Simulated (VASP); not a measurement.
# DyMgF (P-6m2) in VASP: a series of runs

DyMgF is run at these levels: PBE; tasks: single point.

Everything below comes from runs of VASP 6.6.1. Logs are shortened: lines on timing, memory, paths and dates and some standing lists are left out, and cuts for length are marked.

### 1 The cell of the first run

It takes space group P-6m2 (No. 187, hexagonal). The conventional cell has a = 3.841 Å, b = 3.841 Å, c = 5.722 Å, α = 90.00°, β = 90.00°, γ = 120.00°. Within 2.9 Å of Dy (site symmetry -6m2) lie 3 F at 2.22 Å. Mg (site symmetry -6m2) has 6 Dy at 3.62 Å and 6 F at 3.62 Å and 6 Mg at 3.84 Å within 4.8 Å. F (site symmetry -6m2) has 3 Dy at 2.22 Å within 2.9 Å.

The cell was built from a structure type or drawn by symmetry, and may not be a known phase.

### 2 Single point, PBE

Contents of INCAR:

```
  PREC = Accurate
  ENCUT = 600
  EDIFF = 1E-6
  ISMEAR = 0
  SIGMA = 0.1
  LREAL = F
  LASPH = T
  NELM = 200
  ALGO = Normal
  ISIF = 2
  LWAVE = F
  LCHARG = T
  GGA = PE
  LELF = T
  LVHAR = T
  NBANDS = 16
  GGA_COMPAT = F
  LMAXMIX = 6
```

Contents of KPOINTS:

```
Automatic mesh
0
Gamma
  6 6 4
```

Contents of POSCAR:

```
DyMgF
1.0
    3.8409986759      0.0000000000      0.0000000000
   -1.9204993380      3.3264024293      0.0000000000
    0.0000000000      0.0000000000      5.7222034840
Dy Mg F
1 1 1
Direct
    0.6666666667      0.3333333333      0.5000000000
    0.0000000000      0.0000000000      0.0000000000
    0.3333333333      0.6666666667      0.5000000000
```

Potentials or basis: VASP PAW PBE potentials, release 64 (Dy_3, Mg, F), 4f in core.

The run is started by

```
cat potpaw_PBE.64/Dy_3/POTCAR potpaw_PBE.64/Mg/POTCAR potpaw_PBE.64/F/POTCAR > POTCAR
mpirun -np 1 vasp_std > vasp.out
```

OUTCAR:

```text
PREC = Accurate
   ENCUT = 600
   EDIFF = 1E-6
   ISMEAR = 0
   LREAL = F
   LASPH = T
   NELM = 200
   ISIF = 2
   GGA = PE

 ion  position               nearest neighbor table
   1  0.667  0.333  0.500-   3 2.22   3 2.22   3 2.22   2 3.62   2 3.62   2 3.62   2 3.62   2 3.62
                             2 3.62
   2  0.000  0.000  0.000-   1 3.62   1 3.62   1 3.62   1 3.62   1 3.62   1 3.62
   3  0.333  0.667  0.500-   1 2.22   1 2.22   1 2.22

  LATTYP: Found a hexagonal cell.
 ALAT       =     3.8409986759
 C/A-ratio  =     1.4897697101

  Lattice vectors:

 A1 = (   3.8409986759,   0.0000000000,   0.0000000000)
 A2 = (  -1.9204993380,   3.3264024293,   0.0000000000)
 A3 = (   0.0000000000,   0.0000000000,   5.7222034840)

Analysis of symmetry for initial positions (statically):
=====================================================================
 Subroutine PRICEL returns:
 Original cell was already a primitive cell.

 Routine SETGRP: Setting up the symmetry group for a
 hexagonal supercell.

 Subroutine GETGRP returns: Found 12 space group operations
 (whereof 12 operations were pure point group operations)
 out of a pool of 24 trial point group operations.

The static configuration has the point symmetry D_3h.

Analysis of symmetry for dynamics (positions and initial velocities):
=====================================================================
 Subroutine PRICEL returns:
 Original cell was already a primitive cell.

 Routine SETGRP: Setting up the symmetry group for a
 hexagonal supercell.

 Subroutine GETGRP returns: Found 12 space group operations
 (whereof 12 operations were pure point group operations)
 out of a pool of 24 trial point group operations.

The dynamic configuration has the point symmetry D_3h.

 Subroutine INISYM returns: Found 12 space group operations
 (whereof 12 operations are pure point group operations),
 and found     1 'primitive' translations

----------------------------------------------------------------------------------------

                                     Primitive cell

  volume of cell :      73.1109

  direct lattice vectors                    reciprocal lattice vectors
     3.840998676  0.000000000  0.000000000     0.260348957  0.150312541  0.000000000
    -1.920499338  3.326402429  0.000000000     0.000000000  0.300625081  0.000000000
     0.000000000  0.000000000  5.722203484     0.000000000  0.000000000  0.174757854

  length of vectors
     3.840998676  3.840998676  5.722203484     0.300625081  0.300625081  0.174757854

  position of ions in fractional coordinates (direct lattice)
     0.666666667  0.333333333  0.500000000
     0.000000000  0.000000000  0.000000000
     0.333333333  0.666666667  0.500000000

  ion indices of the primitive-cell ions
   primitive index   ion index
                 1           1
                 2           2
                 3           3

----------------------------------------------------------------------------------------

 KPOINTS: Automatic mesh

Automatic generation of k-mesh.
 Grid dimensions read from file:
 generate k-points for:    6    6    4

 Generating k-lattice:

  Cartesian coordinates                     Fractional coordinates (reciprocal lattice)
     0.043391493  0.025052090  0.000000000     0.166666667  0.000000000  0.000000000
     0.000000000  0.050104180  0.000000000     0.000000000  0.166666667  0.000000000
     0.000000000  0.000000000  0.043689463     0.000000000  0.000000000  0.250000000

  Length of vectors
     0.050104180  0.050104180  0.043689463

  Shift w.r.t. Gamma in fractional coordinates (k-lattice)
     0.000000000  0.000000000  0.000000000

 Subroutine IBZKPT returns following result:
 ===========================================

 Found     21 irreducible k-points:

 Following reciprocal coordinates:
            Coordinates               Weight
  0.000000  0.000000  0.000000      1.000000
  0.166667 -0.000000  0.000000      6.000000
  0.333333  0.000000  0.000000      6.000000
  0.500000 -0.000000  0.000000      3.000000
  0.166667  0.166667  0.000000      6.000000
  0.333333  0.166667  0.000000     12.000000
[... 13 lines left out ...]
  0.333333  0.166667  0.500000     12.000000
  0.333333  0.333333  0.500000      2.000000
   k-points           NKPTS =     21   k-points in BZ     NKDIM =     21   number of bands    NBANDS=     16
   number of dos      NEDOS =    301   number of ions     NIONS =      3
   total plane-waves  NPLWV =  49152
   dimension x,y,z NGX =    32 NGY =   32 NGZ =   48
   dimension x,y,z NGXF=    64 NGYF=   64 NGZF=   96
   ions per type =               1   1   1
   NGX,Y,Z   is equivalent  to a cutoff of  13.85, 13.85, 13.95 a.u.
   NGXF,Y,Z  is equivalent  to a cutoff of  27.70, 27.70, 27.89 a.u.
 SYSTEM =  unknown system
   PREC   = accura    normal or accurate (medium, high low for compatibility)
   ISTART =      0    job   : 0-new  1-cont  2-samecut
   ICHARG =      2    charge: 1-file 2-atom 10-const
   ISPIN  =      1    spin polarized calculation?
   LNONCOLLINEAR =      F non collinear calculations
   LSORBIT =      F    spin-orbit coupling
   LASPH  =      T    aspherical Exc in radial PAW
   ENCUT  =  600.0 eV  44.10 Ry    6.64 a.u.   7.67  7.67 11.43*2*pi/ulx,y,z
   NELM   =    200;   NELMIN=  2; NELMDL= -5     # of ELM steps
   EDIFF  = 0.1E-05   stopping-criterion for ELM
   LREAL  =      F    real-space projection
   EDIFFG = 0.1E-04   stopping-criterion for IOM
   NSW    =      0    number of steps for IOM
   IBRION =     -1    ionic relax: 0-MD 1-quasi-New 2-CG
   NFREE  =      0    steps in history (QN), initial steepest desc. (CG)
   ISIF   =      2    stress and relaxation
   ISYM   =      2    0-nonsym 1-usesym 2-fastsym
   POTIM  = 0.5000    time-step for ionic-motion
   TEBEG  =    0.0;   TEEND  =   0.0 temperature during run
   PSTRESS=    0.0 pullay stress
   NELECT =      18.0000    total number of electrons
   NUPDOWN=      -1.0000    fix difference up-down
   EMIN   =  10.00;   EMAX   =-10.00  energy-range for DOS
   EFERMI =   0.00;   METHOD = LEGACY
   ISMEAR =     0;   SIGMA  =   0.10  broadening in eV -4-tet -1-fermi 0-gaus
   EFERMI_NEDOS =   21; number of points for ismear=-14 and -15
   IALGO  =     38    algorithm
   IMIX   =      4    mixing-type and parameters
     AMIX     =   0.40;   BMIX     =  1.00
     AMIX_MAG =   1.60;   BMIX_MAG =  1.00
  volume/ion in A,a.u.               =      24.37       164.46
  Fermi-wavevector in a.u.,A,eV,Ry     =   1.026057  1.938967 14.324124  1.052793
  Thomas-Fermi vector in A             =   2.159930
   LORBIT       =      0    0 simple, 1 ext, 2 COOP (PROOUT), +10 PAW based schemes
   GGA     = PE    functional components
   LHFCALC =     F    Hartree Fock is set to
   AEXX    =    0.0000 exact exchange contribution
   IVDW    =     0    specifies the selected vdW correction
   LEPSILON=     F    determine dielectric tensor
   LRPA    =     F    only Hartree local field effects (RPA)
 non-spin polarized calculation
 Gauss-broadening in eV      SIGMA  =   0.10
  energy-cutoff  :      600.00
  volume of cell :       73.11
 maximum number of plane-waves:      2470
 NGX is ok and might be reduce to    32
   NGX = 15   NGY = 15   NGZ = 23

 number of electron      18.0000002 magnetization

 Free energy of the ion-electron system (eV)
  ---------------------------------------------------
  ext. energy  EPLUGINS =         0.00000000
  ---------------------------------------------------
  free energy    TOTEN  =       -12.34245673 eV

  energy without entropy =      -12.33072739  energy(sigma->0) =      -12.33659206

 E-fermi :   2.5195     XC(G=0):  -8.7692

 val. band max:        2.4362873309   @ k =   0.3333   0.3333   0.0000
 cond. band min:       2.5348453616   @ k =   0.3333   0.1667   0.2500
 fundamental gap:      0.0985580306
 Fermi energy:         2.5195222011

 k-point     1 :       0.0000    0.0000    0.0000
  band No.  band energies     occupation
      1     -23.9483      2.00000
      2     -21.7895      2.00000
      3     -21.7804      2.00000
      4     -21.7804      2.00000
      5      -6.0602      2.00000
      6      -6.0602      2.00000
[... 8 lines left out ...]
     15       7.0527      0.00000
     16      10.7915      0.00000

 k-point     2 :       0.1667   -0.0000    0.0000
  band No.  band energies     occupation
      1     -24.2476      2.00000
      2     -21.8056      2.00000
      3     -21.7791      2.00000
      4     -21.4519      2.00000
      5      -6.0969      2.00000
      6      -5.8784      2.00000
[... 8 lines left out ...]
     15       6.9891      0.00000
     16       8.5827      0.00000

 k-point     3 :       0.3333    0.0000    0.0000
  band No.  band energies     occupation
      1     -24.6927      2.00000
      2     -21.8554      2.00000
      3     -21.7582      2.00000
      4     -20.9532      2.00000
      5      -6.0517      2.00000
      6      -5.4968      2.00000
[... 8 lines left out ...]
     15       7.0758      0.00000
     16       7.7156      0.00000

 k-point     4 :       0.5000   -0.0000    0.0000
  band No.  band energies     occupation
      1     -24.8743      2.00000
      2     -21.8801      2.00000
      3     -21.7476      2.00000
      4     -20.7475      2.00000
      5      -5.9706      2.00000
      6      -5.2959      2.00000
[... 8 lines left out ...]
     15       7.3382      0.00000
     16       8.0915      0.00000

 k-point     5 :       0.1667    0.1667    0.0000
  band No.  band energies     occupation
      1     -24.5903      2.00000
      2     -21.8681      2.00000
      3     -21.7634      2.00000
      4     -21.0419      2.00000
      5      -6.1006      2.00000
      6      -5.5692      2.00000
[... 8 lines left out ...]
     15       7.0793      0.00000
     16       7.4861      0.00000

 k-point     6 :       0.3333    0.1667    0.0000
  band No.  band energies     occupation
      1     -24.8646      2.00000
      2     -21.9412      2.00000
      3     -21.7476      2.00000
      4     -20.6909      2.00000
      5      -6.0246      2.00000
      6      -5.2343      2.00000
[... 8 lines left out ...]
     15       7.0103      0.00000
     16       8.1828      0.00000

 k-point     7 :       0.3333    0.3333    0.0000
  band No.  band energies     occupation
      1     -24.9381      2.00000
      2     -22.0104      2.00000
      3     -21.7424      2.00000
      4     -20.5426      2.00000
      5      -6.0146      2.00000
      6      -5.2107      2.00000
[... 8 lines left out ...]
     15       7.5152      0.00000
     16       8.2672      0.00000

 k-point     8 :       0.0000    0.0000    0.2500
  band No.  band energies     occupation
      1     -23.9483      2.00000
      2     -21.7905      2.00000
      3     -21.7803      2.00000
      4     -21.7803      2.00000
      5      -6.0601      2.00000
      6      -6.0601      2.00000
[... 8 lines left out ...]
     15       7.8091      0.00000
     16      10.7639      0.00000

 k-point     9 :       0.1667   -0.0000    0.2500
  band No.  band energies     occupation
      1     -24.2475      2.00000
      2     -21.8056      2.00000
      3     -21.7799      2.00000
      4     -21.4518      2.00000
      5      -6.0944      2.00000
      6      -5.8780      2.00000
[... 8 lines left out ...]
     15       7.6923      0.00000
     16       8.9582      0.00000
[... 115 lines left out ...]
 k-point    16 :       0.1667   -0.0000    0.5000
  band No.  band energies     occupation
      1     -24.2474      2.00000
      2     -21.8055      2.00000
      3     -21.7808      2.00000
      4     -21.4518      2.00000
      5      -6.0920      2.00000
      6      -5.8778      2.00000
[... 8 lines left out ...]
     15       8.4272      0.00000
     16       9.8953      0.00000

 k-point    17 :       0.3333    0.0000    0.5000
  band No.  band energies     occupation
      1     -24.6926      2.00000
      2     -21.8554      2.00000
      3     -21.7595      2.00000
      4     -20.9531      2.00000
      5      -6.0448      2.00000
      6      -5.4962      2.00000
[... 8 lines left out ...]
     15       7.0234      0.00000
     16       9.1198      0.00000

 k-point    18 :       0.5000   -0.0000    0.5000
  band No.  band energies     occupation
      1     -24.8742      2.00000
      2     -21.8800      2.00000
      3     -21.7488      2.00000
      4     -20.7474      2.00000
      5      -5.9648      2.00000
      6      -5.2954      2.00000
[... 8 lines left out ...]
     15       6.9659      0.00000
     16       8.8740      0.00000

 k-point    19 :       0.1667    0.1667    0.5000
  band No.  band energies     occupation
      1     -24.5902      2.00000
      2     -21.8680      2.00000
      3     -21.7648      2.00000
      4     -21.0419      2.00000
      5      -6.0944      2.00000
      6      -5.5680      2.00000
[... 8 lines left out ...]
     15       7.7408      0.00000
     16       8.1644      0.00000

 k-point    20 :       0.3333    0.1667    0.5000
  band No.  band energies     occupation
      1     -24.8645      2.00000
      2     -21.9411      2.00000
      3     -21.7489      2.00000
      4     -20.6908      2.00000
      5      -6.0206      2.00000
      6      -5.2322      2.00000
[... 8 lines left out ...]
     15       7.2106      0.00000
     16       7.5948      0.00000

 k-point    21 :       0.3333    0.3333    0.5000
  band No.  band energies     occupation
      1     -24.9380      2.00000
      2     -22.0102      2.00000
      3     -21.7435      2.00000
      4     -20.5426      2.00000
      5      -6.0129      2.00000
      6      -5.2362      2.00000
[... 8 lines left out ...]
     15       6.8927      0.00000
     16       7.7105      0.00000

------------------------ aborting loop because EDIFF is reached ----------------------------------------

  FORCE on cell =-STRESS in cart. coord.  units (eV):
  Direction    XX          YY          ZZ          XY          YZ          ZX
  --------------------------------------------------------------------------------------
  -------------------------------------------------------------------------------------
  Total        0.3954711      0.3954711     -0.0240149     -0.0000000      0.0000000      0.0000000
  in kB        8.6664870      8.6664870     -0.5262709     -0.0000000      0.0000000      0.0000000
  external PRESSURE =       5.6022344 kB  Pullay stress =       0.0000000 kB

 VOLUME and BASIS-vectors are now :
 -----------------------------------------------------------------------------
  energy-cutoff  :      600.00
  volume of cell :       73.11
      direct lattice vectors                 reciprocal lattice vectors
     3.840998676  0.000000000  0.000000000     0.260348957  0.150312541  0.000000000
    -1.920499338  3.326402429  0.000000000     0.000000000  0.300625081  0.000000000
     0.000000000  0.000000000  5.722203484     0.000000000  0.000000000  0.174757854

 POSITION                                       TOTAL-FORCE (eV/Angst)
 -----------------------------------------------------------------------------------
      1.92050      1.10880      2.86110        -0.000000      0.000000      0.000000
      0.00000      0.00000      0.00000        -0.000000     -0.000000      0.000000
     -0.00000      2.21760      2.86110         0.000000     -0.000000      0.000000
 -----------------------------------------------------------------------------------
    total drift:                                0.000001     -0.000000     -0.000000

  FREE ENERGIE OF THE ION-ELECTRON SYSTEM (eV)
  ---------------------------------------------------
  free  energy   TOTEN  =       -12.3424567265 eV

  energy  without entropy=      -12.3307273897  energy(sigma->0) =      -12.33659206
```

Wall time 14 s (1 thread of AMD EPYC 9R45 (Zen 5), shared host); peak memory 0.2 GiB.

What came out:

```
Free energy            : -12.3425 eV
Pressure               : 0.6 GPa
Band gap on the k mesh : zero (bands 9 and 10 overlap by 1.02 eV)
```

Stress tensor (GPa, compression positive):
```
 0.87  0.00  0.00
 0.00  0.87  0.00
 0.00  0.00 -0.05
```

Caveat: spin-orbit coupling is left out, which moves the levels of the heavy elements; the 4f electrons are frozen in the core, so they carry no moment and show no levels; the run has no spin polarisation. With open d or f shells a metallic result of PBE can be an artefact of self-interaction; +U or a hybrid may open a gap.

### 3 Single point, PBE

This run uses another cell than the first one, of 25.02 Å³/atom.

Contents of INCAR:

```
SYSTEM = DyMgF
  PREC = Accurate
  ENCUT = 600
  EDIFF = 1E-6
  ISMEAR = 0
  SIGMA = 0.2
  LREAL = .False.
  LASPH = .True.
  NELM = 200
  ALGO = Normal
  ISIF = 2
  LWAVE = .False.
  LCHARG = .False.
  GGA = PE
  NBANDS = 16
  GGA_COMPAT = .False.
  LMAXMIX = 6
```

Contents of KPOINTS:

```
regular mesh
0
Gamma
  6 6 4
  0 0 0
```

Contents of POSCAR:

```
DyMgF
1.0
    3.8185751370      0.0000000000      0.0000000000
   -1.9092875685      3.3069830749      0.0000000000
    0.0000000000      0.0000000000      5.9427923586
Dy Mg F
1 1 1
Direct
    0.0000000000      0.0000000000      0.0000000000
    0.3333333333      0.6666666667      0.5000000000
    0.3333333333      0.6666666667      0.0000000000
```

Potentials or basis: VASP PAW PBE potentials, release 64 (Dy_3, Mg, F), 4f in core.

The run is started by

```
cat potpaw_PBE.64/Dy_3/POTCAR potpaw_PBE.64/Mg/POTCAR potpaw_PBE.64/F/POTCAR > POTCAR
mpirun -np 1 vasp_std > vasp.out
```

Run time: 13 s. Hardware: 1 thread of AMD EPYC 9R45 (Zen 5), shared host; peak memory 0.2 GiB.

The run converged. Its results:

```yaml
Free_energy: -11.8303 eV
Pressure: 0.7 GPa
Band_gap_on_the_k_mesh: zero (bands 9 and 10 overlap by 0.73 eV)
```

Stress tensor (GPa, compression positive):
```
0.84 0.00 0.00
0.00 0.84 0.00
0.00 0.00 0.38
```

Levels at points of the mesh, in eV from the Fermi level:
```csv
k point,band 6,band 7,band 8,band 9,band 10,band 11,band 12,band 13
"(0.00, 0.00, 0.00)",-9.24,-8.30,-4.69,0.28,0.49,2.61,2.61,3.47
"(0.50, 0.00, 0.00)",-8.53,-8.45,-1.67,-1.07,0.38,0.98,1.84,3.36
"(0.00, 0.00, 0.50)",-9.24,-8.36,-3.58,-2.43,1.08,2.50,2.50,4.39
"(0.50, 0.00, 0.50)",-8.56,-8.45,-1.18,-0.50,-0.20,0.85,1.59,2.73
```

Caveat: spin-orbit coupling is left out, which moves the levels of the heavy elements; the 4f electrons are frozen in the core, so they carry no moment and show no levels; the run has no spin polarisation. With open d or f shells a metallic result of PBE can be an artefact of self-interaction; +U or a hybrid may open a gap.
